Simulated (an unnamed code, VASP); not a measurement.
One calculation of In2O3, two programs

INCAR

```
PREC = Accurate ; ENCUT = 520
EDIFF = 1E-6 ; ISMEAR = -1
SIGMA = 0.02 ; LREAL = F
LASPH = T ; NELM = 60
ALGO = Normal ; ISIF = 2
LWAVE = F ; LCHARG = F
GGA = PE ; IBRION = 2
NSW = 80 ; EDIFFG = -0.02
KPAR = 4
```

The input KPOINTS:

```
Automatic mesh
0
Gamma
  7 7 7
```

POSCAR

```
In2O3
1.0
    2.7435000000      1.5839604635      4.9334000000
   -2.7435000000      1.5839604635      4.9334000000
    0.0000000000     -3.1679209270      4.9334000000
In O
4 6
Direct
    0.3579176280      0.3579176280      0.3579176280
    0.1420823720      0.1420823720      0.1420823720
    0.6420823720      0.6420823720      0.6420823720
    0.8579176280      0.8579176280      0.8579176280
    0.5459193591      0.9540806409      0.2500000000
    0.2500000000      0.5459193591      0.9540806409
    0.9540806409      0.2500000000      0.5459193591
    0.4540806409      0.0459193591      0.7500000000
    0.7500000000      0.4540806409      0.0459193591
    0.0459193591      0.7500000000      0.4540806409
```

Input for the unnamed code:

```yaml
crystal:
  lattice:
    - [2.7435, 1.5839604635, 4.9334]
    - [-2.7435, 1.5839604635, 4.9334]
    - [0.0, -3.167920927, 4.9334]
  atoms:
    - { symbol: In, position: [0.357917628, 0.357917628, 0.357917628] }
    - { symbol: In, position: [0.142082372, 0.142082372, 0.142082372] }
    - { symbol: In, position: [0.642082372, 0.642082372, 0.642082372] }
    - { symbol: In, position: [0.857917628, 0.857917628, 0.857917628] }
    - { symbol: O, position: [0.5459193591, 0.9540806409, 0.25] }
    - { symbol: O, position: [0.25, 0.5459193591, 0.9540806409] }
    - { symbol: O, position: [0.9540806409, 0.25, 0.5459193591] }
    - { symbol: O, position: [0.4540806409, 0.0459193591, 0.75] }
    - { symbol: O, position: [0.75, 0.4540806409, 0.0459193591] }
    - { symbol: O, position: [0.0459193591, 0.75, 0.4540806409] }
kpoints:
  mp_grid: { grid: [7, 7, 7] }
scf:
  occupations: { method: fermi_dirac, width: 0.02 }
hamiltonian:
  xc: pbe
  pseudopotentials: { kind: paw }
output:
  forces: true
  stress: true
  populations: true
  efg:
    quadrupole_moments_barn: { In: 0.772, O: -0.02558 }
    contact_densities: true
relax:
  f_tol: 0.02
  max_steps: 60
```

Change from the starting cell: z stretched by +2 %, ions relaxed.

Alike in both runs: task relaxation of the atoms; functional PBE; k mesh 7 × 7 × 7; occupations fermi-dirac, width 0.02 eV; no spin polarisation.

|  | VASP | unnamed code |
| --- | --- | --- |
| version | VASP 6.6.1 | unnamed code |
| potentials or method | VASP PAW PBE potentials, release 64 (In_d, O) | plane-wave PAW, scalar-relativistic |
| plane-wave cutoff (eV) | 520 | 420 |
| valence electrons in the cell | 88 | 88 |

VASP gave:

| Quantity | Value |
| --- | --- |
| gap on the k mesh at the Fermi level, each at its own relaxed structure (eV) | 1.17 |

Question: Which values does the unnamed code return?

Answer: gap on the k mesh at the Fermi level, each at its own relaxed structure (eV): 1.18.

The unnamed code's warnings: stress scf threshold loose.

How long it took:

- unnamed code: 17 s of wall time on 4 threads of an Arm Neoverse V2, started by `dft run input.yaml --threads 4 --pin off --max-ram 8192MiB --backend cpu --events-out ev --progress --plain --runs-dir out`.

Each run was timed once on a host shared with other jobs, which can slow it. The unnamed code's time covers its whole relaxation, of 5 steps. The unnamed code was a development build. These times show the scale of the cost.
